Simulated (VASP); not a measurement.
Ni:

```xyz
1
Lattice="0.0000 1.7331 1.7331 1.7331 0.0000 1.7331 1.7331 1.7331 0.0000" Properties=species:S:1:pos:R:3 pbc="T T T"
Ni    0.0000    0.0000    0.0000
```

Program: VASP 6.6.1. Alike in all runs: task single point; level r2SCAN; potentials or basis VASP PAW PBE potentials, release 64 (Ni); no spin polarisation; cell as given; k mesh 15 × 15 × 15; cutoff (eV) 520.

Question: Order these runs on this cell by their pressure, lowest first.
A. smearing gaussian 1 eV
B. smearing gaussian 0.6 eV
C. smearing gaussian 0.1 eV

Answer: C (0.1 GPa), B (2.3 GPa), A (4.9 GPa).

Caveats: the PAW data sets were made with another functional, which shifts forces and pressure a little; the run has no spin polarisation; so wide a smearing shifts energies and pressures (at least some runs); the cell stands under pressure (at least some runs).

Run times: 3 timed runs behind this (r2SCAN single point) took 30 to 32 s of wall time each, on one MPI rank of Intel Xeon 6975P-C (Granite Rapids). Launch command: `mpirun -np 1 vasp_std > vasp.out`. The hosts were shared, so the times are rough.
